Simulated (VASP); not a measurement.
# MgSi6O16 (a cell with a defect) in VASP: further runs

MgSi6O16 (a cell with a defect) is run at these levels: PBE; tasks: single point.

Everything below comes from runs of VASP 6.6.1. Logs are shortened: lines on timing, memory, paths and dates and some standing lists are left out, and cuts for length are marked.

### Step 1. The cell of the first run

The cell holds a defect, 23 atoms: a = 8.726 Å, b = 8.726 Å, c = 7.186 Å, α = 65.69°, β = 65.69°, γ = 48.63°.

### Step 2. Single point, PBE

INCAR

```
PREC = Accurate
ENCUT = 520
EDIFF = 1E-6
ISMEAR = -1
SIGMA = 0.01
LREAL = F
LASPH = T
NELM = 120
ALGO = Normal
ISIF = 2
LWAVE = F
LCHARG = T
GGA = PE
LELF = T
LVHAR = T
NBANDS = 78
NELECT = 126.0
GGA_COMPAT = F
```

KPOINTS

```
Automatic mesh
0
Gamma
  1 1 1
```

POSCAR

```
MgSi6O16
1.0
    0.0000000000      5.0813926900      7.0944098900
    5.0813926900      0.0000000000      7.0944098900
    5.0813926900      5.0813926900      0.0000000000
Si Mg O
6 1 16
Direct
    0.2584795520      0.2685429775      0.4666905309
    0.7276173122      0.7433731458      0.9537151297
    0.5649791472      0.1811249101      0.6582425536
    0.4083820172      0.8469344608      0.4111274106
    0.8946014657      0.3220041938      0.8882083741
   -0.0185011760      0.0250433259      0.3121702381
    0.2194104814      0.5506199382     -0.0327199952
    0.0905381138      0.3079425588      0.6899553020
    0.5791337424      0.7789480027      0.1931670466
    0.4282075716      0.3230636636      0.8229027504
    1.0032335268      0.8505164370      0.2673165151
    0.4321634473      0.2814640863      0.4791736640
    0.9464668840      0.6842514021      0.9317150142
    0.1855368815      0.9370785625      0.3901849209
    0.7966828954      0.2360948610      0.8654475041
   -0.0196965633      0.2100075637      0.1101931446
    0.4953893278      0.6359600418      0.5969298990
    0.3959197420      0.0209439027      0.4579687027
    0.7330541557      0.5725354869      0.9054981450
    0.3187628188      0.7310051639      0.7775292881
    0.7859478232      0.1414308039      0.5063789512
    0.1739077128      0.4144542594      0.2603528776
    0.6024858242      0.9540859824      0.7814048365
```

Potentials or basis: VASP PAW PBE potentials, release 64 (Si, Mg, O).

Started as:

```sh
$ cat potpaw_PBE.64/Si/POTCAR potpaw_PBE.64/Mg/POTCAR potpaw_PBE.64/O/POTCAR > POTCAR
$ mpirun -np 1 vasp_gam > vasp.out
```

OUTCAR:

```text
PREC = Accurate
   ENCUT = 520
   EDIFF = 1E-6
   ISMEAR = -1
   LREAL = F
   LASPH = T
   NELM = 120
   ISIF = 2
   GGA = PE
   NELECT = 126.0

 ion  position               nearest neighbor table
   1  0.258  0.269  0.467-  22 1.57  12 1.63   8 1.64  18 1.65   3 3.02   4 3.13
   2  0.728  0.743  0.954-  13 1.57  19 1.63  23 1.64   9 1.68   5 3.11   3 3.12
   3  0.565  0.181  0.658-  10 1.56  21 1.65  12 1.65  23 1.66   1 3.02   2 3.12
   4  0.408  0.847  0.411-  14 1.60  18 1.61   9 1.64  17 1.65  20 2.39   1 3.13
   5  0.895  0.322  0.888-  15 1.54  19 1.67  16 1.67   8 1.68   6 3.06   2 3.11
   6  0.981  0.025  0.312-  11 1.56  14 1.65  16 1.67  21 1.68   5 3.06
   7  0.219  0.551  0.967-  13 1.92  10 1.92  22 1.97  20 2.04
   8  0.091  0.308  0.690-   1 1.64   5 1.68
   9  0.579  0.779  0.193-   4 1.64   2 1.68
  10  0.428  0.323  0.823-   3 1.56   7 1.92
  11  0.003  0.851  0.267-   6 1.56
  12  0.432  0.281  0.479-   1 1.63   3 1.65
  13  0.946  0.684  0.932-   2 1.57   7 1.92
  14  0.186  0.937  0.390-   4 1.60   6 1.65
  15  0.797  0.236  0.865-   5 1.54
  16  0.980  0.210  0.110-   6 1.67   5 1.67
  17  0.495  0.636  0.597-  20 1.52   4 1.65
  18  0.396  0.021  0.458-   4 1.61   1 1.65
  19  0.733  0.573  0.905-   2 1.63   5 1.67
  20  0.319  0.731  0.778-  17 1.52   7 2.04   4 2.39
  21  0.786  0.141  0.506-   3 1.65   6 1.68
  22  0.174  0.414  0.260-   1 1.57   7 1.97
  23  0.602  0.954  0.781-   2 1.64   3 1.66

  LATTYP: Found a body centered tetragonal cell.
 ALAT       =     7.1861744579
 C/A-ratio  =     1.9744608015

  Lattice vectors:

 A1 = (  -5.0813926900,   0.0000000000,   7.0944098900)
 A2 = (   5.0813926900,   0.0000000000,   7.0944098900)
 A3 = (   0.0000000000,   5.0813926900,  -7.0944098900)

Analysis of symmetry for initial positions (statically):
=====================================================================
 Subroutine PRICEL returns:
 Original cell was already a primitive cell.

 Routine SETGRP: Setting up the symmetry group for a
 body centered tetragonal supercell.

 Subroutine GETGRP returns: Found  1 space group operations
 (whereof  1 operations were pure point group operations)
 out of a pool of 16 trial point group operations.

The static configuration has the point symmetry C_1 .

Analysis of symmetry for dynamics (positions and initial velocities):
=====================================================================
 Subroutine PRICEL returns:
 Original cell was already a primitive cell.

 Routine SETGRP: Setting up the symmetry group for a
 body centered tetragonal supercell.

 Subroutine GETGRP returns: Found  1 space group operations
 (whereof  1 operations were pure point group operations)
 out of a pool of 16 trial point group operations.

The dynamic configuration has the point symmetry C_1 .

 Subroutine INISYM returns: Found  1 space group operations
 (whereof  1 operations are pure point group operations),
 and found     1 'primitive' translations

----------------------------------------------------------------------------------------

                                     Primitive cell

  volume of cell :     366.3632

  direct lattice vectors                    reciprocal lattice vectors
     0.000000000  5.081392690  7.094409890    -0.098398221  0.098398221  0.070478025
     5.081392690  0.000000000  7.094409890     0.098398221 -0.098398221  0.070478025
     5.081392690  5.081392690  0.000000000     0.098398221  0.098398221 -0.070478025

  length of vectors
     8.726465685  8.726465685  7.186174458     0.155985806  0.155985806  0.155985806

  position of ions in fractional coordinates (direct lattice)
     0.258479552  0.268542977  0.466690531
     0.727617312  0.743373146  0.953715130
     0.564979147  0.181124910  0.658242554
     0.408382017  0.846934461  0.411127411
     0.894601466  0.322004194  0.888208374
     0.981498824  0.025043326  0.312170238
[... 15 lines left out ...]
     0.173907713  0.414454259  0.260352878
     0.602485824  0.954085982  0.781404837

  ion indices of the primitive-cell ions
   primitive index   ion index
                 1           1
                 2           2
                 3           3
                 4           4
                 5           5
                 6           6
[... 15 lines left out ...]
                22          22
                23          23

----------------------------------------------------------------------------------------

 KPOINTS: Automatic mesh

Automatic generation of k-mesh.
 Grid dimensions read from file:
 generate k-points for:    1    1    1

 Generating k-lattice:

  Cartesian coordinates                     Fractional coordinates (reciprocal lattice)
    -0.098398221  0.098398221  0.070478025     1.000000000  0.000000000  0.000000000
     0.098398221 -0.098398221  0.070478025     0.000000000  1.000000000  0.000000000
     0.098398221  0.098398221 -0.070478025    -0.000000000 -0.000000000  1.000000000

  Length of vectors
     0.155985806  0.155985806  0.155985806

  Shift w.r.t. Gamma in fractional coordinates (k-lattice)
     0.000000000  0.000000000  0.000000000

 Subroutine IBZKPT returns following result:
 ===========================================

 Found      1 irreducible k-points:

 Following reciprocal coordinates:
            Coordinates               Weight
  0.000000  0.000000  0.000000      1.000000
   k-points           NKPTS =      1   k-points in BZ     NKDIM =      1   number of bands    NBANDS=     78
   number of dos      NEDOS =    301   number of ions     NIONS =     23
   total plane-waves  NPLWV = 264600
   dimension x,y,z NGX =    70 NGY =   70 NGZ =   54
   dimension x,y,z NGXF=   140 NGYF=  140 NGZF=  108
   ions per type =               6   1  16
   NGX,Y,Z   is equivalent  to a cutoff of  13.34, 13.34, 12.49 a.u.
   NGXF,Y,Z  is equivalent  to a cutoff of  26.67, 26.67, 24.98 a.u.
 SYSTEM =  unknown system
   PREC   = accura    normal or accurate (medium, high low for compatibility)
   ISTART =      0    job   : 0-new  1-cont  2-samecut
   ICHARG =      2    charge: 1-file 2-atom 10-const
   ISPIN  =      1    spin polarized calculation?
   LNONCOLLINEAR =      F non collinear calculations
   LSORBIT =      F    spin-orbit coupling
   LASPH  =      T    aspherical Exc in radial PAW
   ENCUT  =  520.0 eV  38.22 Ry    6.18 a.u.  16.23 16.23 13.36*2*pi/ulx,y,z
   NELM   =    120;   NELMIN=  2; NELMDL= -5     # of ELM steps
   EDIFF  = 0.1E-05   stopping-criterion for ELM
   LREAL  =      F    real-space projection
   EDIFFG = 0.1E-04   stopping-criterion for IOM
   NSW    =      0    number of steps for IOM
   IBRION =     -1    ionic relax: 0-MD 1-quasi-New 2-CG
   NFREE  =      0    steps in history (QN), initial steepest desc. (CG)
   ISIF   =      2    stress and relaxation
   ISYM   =      2    0-nonsym 1-usesym 2-fastsym
   POTIM  = 0.5000    time-step for ionic-motion
   TEBEG  =    0.0;   TEEND  =   0.0 temperature during run
   PSTRESS=    0.0 pullay stress
   NELECT =     126.0000    total number of electrons
   NUPDOWN=      -1.0000    fix difference up-down
   EMIN   =  10.00;   EMAX   =-10.00  energy-range for DOS
   EFERMI =   0.00;   METHOD = LEGACY
   ISMEAR =    -1;   SIGMA  =   0.01  broadening in eV -4-tet -1-fermi 0-gaus
   EFERMI_NEDOS =   21; number of points for ismear=-14 and -15
   IALGO  =     38    algorithm
   IMIX   =      4    mixing-type and parameters
     AMIX     =   0.40;   BMIX     =  1.00
     AMIX_MAG =   1.60;   BMIX_MAG =  1.00
  volume/ion in A,a.u.               =      15.93       107.49
  Fermi-wavevector in a.u.,A,eV,Ry     =   1.146994  2.167504 17.899755  1.315595
  Thomas-Fermi vector in A             =   2.283676
   LORBIT       =      0    0 simple, 1 ext, 2 COOP (PROOUT), +10 PAW based schemes
   GGA     = PE    functional components
   LHFCALC =     F    Hartree Fock is set to
   AEXX    =    0.0000 exact exchange contribution
   IVDW    =     0    specifies the selected vdW correction
   LEPSILON=     F    determine dielectric tensor
   LRPA    =     F    only Hartree local field effects (RPA)
 non-spin polarized calculation
  energy-cutoff  :      520.00
  volume of cell :      366.36
 maximum number of plane-waves:      4932
 NGX is ok and might be reduce to    70
   NGX = 33   NGY = 33   NGZ = 27

 number of electron     125.9999999 magnetization

 Free energy of the ion-electron system (eV)
  ---------------------------------------------------
  ext. energy  EPLUGINS =         0.00000000
  ---------------------------------------------------
  free energy    TOTEN  =      -161.69937448 eV

  energy without entropy =     -161.69937448  energy(sigma->0) =     -161.69937448

 E-fermi :   0.9392     XC(G=0):  -8.1690

 val. band max:        0.6170797185   @ k =   0.0000   0.0000   0.0000
 cond. band min:       4.3138402568   @ k =   0.0000   0.0000   0.0000
 fundamental gap:      3.6967605383
 Fermi energy:         0.9392075446

 k-point     1 :       0.0000    0.0000    0.0000
  band No.  band energies     occupation
      1     -20.6166      2.00000
      2     -19.9798      2.00000
      3     -19.4894      2.00000
      4     -19.3774      2.00000
      5     -19.2975      2.00000
      6     -19.1580      2.00000
[... 67 lines left out ...]
     74       8.4313      0.00000
     75       8.4716      0.00000
 [bands above 75 left out]

------------------------ aborting loop because EDIFF is reached ----------------------------------------

  FORCE on cell =-STRESS in cart. coord.  units (eV):
  Direction    XX          YY          ZZ          XY          YZ          ZX
  --------------------------------------------------------------------------------------
  -------------------------------------------------------------------------------------
  Total       18.6569573     31.8920258     23.1906314     -2.5999992      4.4522605      8.1731975
  in kB       81.5905028    139.4700315    101.4171416    -11.3703024     19.4706012     35.7429821
  external PRESSURE =     107.4925587 kB  Pullay stress =       0.0000000 kB

 VOLUME and BASIS-vectors are now :
 -----------------------------------------------------------------------------
  energy-cutoff  :      520.00
  volume of cell :      366.36
      direct lattice vectors                 reciprocal lattice vectors
     0.000000000  5.081392690  7.094409890    -0.098398221  0.098398221  0.070478025
     5.081392690  0.000000000  7.094409890     0.098398221 -0.098398221  0.070478025
     5.081392690  5.081392690  0.000000000     0.098398221  0.098398221 -0.070478025

 POSITION                                       TOTAL-FORCE (eV/Angst)
 -----------------------------------------------------------------------------------
      3.73601      3.68487      3.73891         0.000979      0.057228     -0.022823
      8.62357      8.54351     10.43581         0.050319     -0.029690     -0.057889
      4.26516      6.21567      5.29317        -0.061790     -0.006550      0.024286
      6.39271      4.16425      8.90573        -0.018295     -0.021791      0.036343
      6.14957      9.05916      8.63110         0.047920      0.030640      0.136171
      1.71351      6.57364      7.14082         0.103933      0.062862      0.094426
[... 15 lines left out ...]
      3.42896      2.20665      4.17408        -0.033237     -0.098532      0.044563
      8.81871      7.03209     11.04296         0.004115     -0.005000      0.012237
 -----------------------------------------------------------------------------------
    total drift:                                0.001207      0.000474      0.000458

  FREE ENERGIE OF THE ION-ELECTRON SYSTEM (eV)
  ---------------------------------------------------
  free  energy   TOTEN  =      -161.6993744827 eV

  energy  without entropy=     -161.6993744827  energy(sigma->0) =     -161.69937448
```

Run time: 100 s. Hardware: 1 thread of Intel Xeon 8481C, shared host; peak memory 0.56 GiB.

Results:

| Quantity | Value |
| --- | --- |
| Free energy | -161.6994 eV |
| Largest force | 0.169 eV/Å |

Forces on the atoms (eV/Å):
```
Si   0.001  0.057 -0.023
Si   0.050 -0.030 -0.058
Si  -0.062 -0.007  0.024
Si  -0.018 -0.022  0.036
Si   0.048  0.031  0.136
Si   0.104  0.063  0.094
Mg  -0.005 -0.004 -0.023
O    0.014  0.001 -0.022
O   -0.022 -0.015  0.012
O    0.122  0.002  0.001
O   -0.102 -0.015 -0.099
O    0.006  0.013  0.006
O   -0.033  0.071  0.073
O   -0.002 -0.040 -0.017
O   -0.061 -0.055 -0.131
O   -0.001 -0.013  0.004
O   -0.136  0.051  0.021
O    0.025 -0.014  0.010
O   -0.024  0.013 -0.011
O    0.145  0.022 -0.084
O   -0.018 -0.005 -0.006
O   -0.033 -0.099  0.045
O    0.004 -0.005  0.012
```

Caveat: the k points lie up to 0.98 Å⁻¹ apart, too coarse for converged energies, forces and pressures; the cell carries a net charge on a neutralising background, which shifts energy and pressure; the cell is charged against a uniform background, so pressure and absolute levels hang on convention.

### Step 3. Single point, PBE

INCAR

```
PREC     = Accurate       # precision mode
ENCUT    = 520            # plane-wave cutoff, eV
EDIFF    = 1E-6           # SCF threshold, eV
ISMEAR   = -1             # smearing method
SIGMA    = 0.01           # smearing width, eV
LREAL    = F              # projectors in reciprocal space
LASPH    = T              # aspherical terms in the spheres
NELM     = 120            # most SCF steps
ALGO     = Normal         # electronic algorithm
ISIF     = 2              # what is computed and relaxed
LWAVE    = F              # write WAVECAR
LCHARG   = T              # write CHGCAR
GGA      = PE             # functional
LELF     = T              # ELF
LVHAR    = T            
NELECT   = 126.0        
NBANDS   = 78             # bands
GGA_COMPAT= F
```

KPOINTS is that of step 2.

POSCAR

```
MgSi6O16
1.0
    0.0000000000      5.0813926900      7.0944098900
    5.0813926900      0.0000000000      7.0944098900
    5.0813926900      5.0813926900      0.0000000000
Si Mg O
6 1 16
Direct
    0.2537370499      0.2637919704      0.4645156463
    0.7680771281      0.7539188049      0.9891478188
    0.5855606786      0.1522385297      0.6684388425
    0.3799353277      0.8617241107      0.4051029961
    0.8574818301      0.3914375497      0.8698044741
   -0.0050567801      0.0230630698      0.2740558682
    0.3490395853      0.5523966299     -0.0824595190
    0.0335264536      0.3279606947      0.6483698711
    0.5871925233      0.7743221269      0.2103350931
    0.5207732816      0.2835168691      0.8183588058
    1.0711155453      0.7908494673      0.2864971056
    0.3931624997      0.2706464813      0.5559859512
    0.9343823002      0.7776906119      0.9774799770
    0.1683333213      1.0287153596      0.2997804706
    0.6281014502      0.5082071540      0.8560304522
   -0.0707295019      0.1765312545      0.0533813052
    0.3556841032      0.6999257524      0.5947571035
    0.3851351976      0.0111056517      0.4824747804
    0.8864269041      0.5220740361      0.9469740095
    0.2556232330      0.7423195289      1.1049047603
    0.7914723208      0.1102356577      0.4693414740
    0.2327350854      0.3901559046      0.2351726606
    0.6353487798      0.9213963437      0.7965940839
```

Potentials or basis: VASP PAW PBE potentials, release 64 (Si, Mg, O).

Started as:

```sh
$ cat potpaw_PBE.64/Si/POTCAR potpaw_PBE.64/Mg/POTCAR potpaw_PBE.64/O/POTCAR > POTCAR
$ mpirun -np 1 vasp_gam > vasp.out
```

Wall time 3.1 min (1 thread of Intel Xeon 8481C, shared host); peak memory 0.56 GiB.

The run converged. Its results:

```
Free energy   : -161.8451 eV
Largest force : 0.197 eV/Å
```

Forces on the atoms (eV/Å):
```
Si   0.049  0.081 -0.027
Si  -0.005 -0.028 -0.088
Si  -0.066 -0.037  0.041
Si  -0.029 -0.007  0.076
Si  -0.056  0.053  0.020
Si   0.003 -0.040  0.046
Mg  -0.011  0.022 -0.024
O    0.016 -0.014  0.037
O    0.008 -0.014  0.014
O    0.103  0.018  0.035
O    0.096  0.034 -0.169
O   -0.012  0.016 -0.038
O    0.015  0.073  0.100
O    0.007  0.007  0.026
O    0.046 -0.112 -0.067
O   -0.009 -0.035 -0.003
O    0.013  0.037 -0.101
O    0.006 -0.015 -0.015
O    0.021  0.016 -0.014
O   -0.130  0.001  0.098
O    0.033 -0.002 -0.023
O   -0.082 -0.080  0.080
O   -0.016  0.024 -0.003
```

Levels at points of the mesh, in eV from the Fermi level:
```tsv
k point	band 61	band 62	band 63	band 64	band 65	band 66
(0.00, 0.00, 0.00)	-1.01	-0.95	-0.32	3.06	3.52	6.02
```

Caveat: the k points lie up to 0.98 Å⁻¹ apart, too coarse for converged energies, forces and pressures; the cell carries a net charge on a neutralising background, which shifts energy and pressure; the cell is charged against a uniform background, so pressure and absolute levels hang on convention.
